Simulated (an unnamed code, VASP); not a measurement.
## Two plane-wave programs on Rh

Contents of INCAR:

```
SYSTEM = Rh
  PREC = Accurate
  ENCUT = 500
  EDIFF = 1E-7
  ISMEAR = 0
  SIGMA = 0.1
  LREAL = .False.
  LASPH = .True.
  NELM = 120
  ALGO = Normal
  ISIF = 3
  LWAVE = .False.
  LCHARG = .False.
  IBRION = 2
  NSW = 100
  EDIFFG = -0.002
  GGA_COMPAT = .False.
  NELMIN = 4
```

File KPOINTS:

```
regular mesh
0
Gamma
  20 20 20
  0 0 0
```

POSCAR

```
Rh
1.0
   -1.5110298079      1.5110298079      1.5110298079
    1.5110298079     -1.5110298079      1.5110298079
    1.5110298079      1.5110298079     -1.5110298079
Rh
1
Direct
    0.0000000000      0.0000000000      0.0000000000
```

Input for the unnamed code:

```yaml
crystal:
  lattice:
    - [-1.5110298079, 1.5110298079, 1.5110298079]
    - [1.5110298079, -1.5110298079, 1.5110298079]
    - [1.5110298079, 1.5110298079, -1.5110298079]
  atoms:
    - { symbol: Rh, position: [0.0, 0.0, 0.0] }
basis:
  ecutwfc: 420
kpoints:
  mp_grid: { grid: [20, 20, 20] }
hamiltonian:
  xc: lda
  pseudopotentials: { kind: paw, paw: { folder: soft_1 } }
scf:
  occupations: { method: gaussian, width: 0.1 }
output:
  forces: true
  stress: true
  eigenvalues: true
relax:
  adjacent_minimum: "off"
  f_tol: 0.002
  max_steps: 80
  cell: { stress_tol: 0.02 }
```

Alike in both runs: task relaxation of cell and atoms; functional LDA; k mesh 20 × 20 × 20; occupations gaussian, width 0.1 eV; no spin polarisation.

```csv
,VASP,unnamed code
version,VASP 6.6.1,unnamed code
potentials or method,"VASP PAW LDA potentials, release 64 (Rh_pv), cutoff 500 eV","scalar-relativistic, plane waves, PAW"
valence electrons in the cell,15,17
```

|  | VASP | unnamed code | unnamed code less VASP |
| --- | --- | --- | --- |
| gap on the k mesh at the Fermi level, each at its own relaxed structure (eV) | none | none | - |
| relaxed volume (Å³/atom) | 13.63 | 13.59 | -0.039 |
| relaxed cell length with the largest relative difference (Å) | 2.606 | 2.604 | -0.0025 |

LDA's correlation is that of Perdew and Zunger in VASP and of Perdew and Wang (1992) in the unnamed code. A gap of «none» marks a metal or a gap that the smearing closes. VASP's potentials hold 15 valence electrons a cell and the unnamed code's 17, so a difference there can come from the potentials and not from the codes.

Run times:

|  | unnamed code | VASP |
| --- | --- | --- |
| wall time | 7.7 s | not given |
| run on | 2 threads | 1 core |
| processor | Intel Xeon Platinum 8259CL (Skylake/Cascade Lake) | AMD EPYC 7R13 |
| launch command | `dft run input.yaml --threads 2 --pin off --max-ram 5120MiB --backend cpu --events-out ev --progress --plain --runs-dir out` | `mpirun -np 1 vasp_std > vasp.out` |

Each time is that of a single run on a shared host, so it is rough. The unnamed code's time covers its whole relaxation, of 5 steps. The unnamed code was a development build.
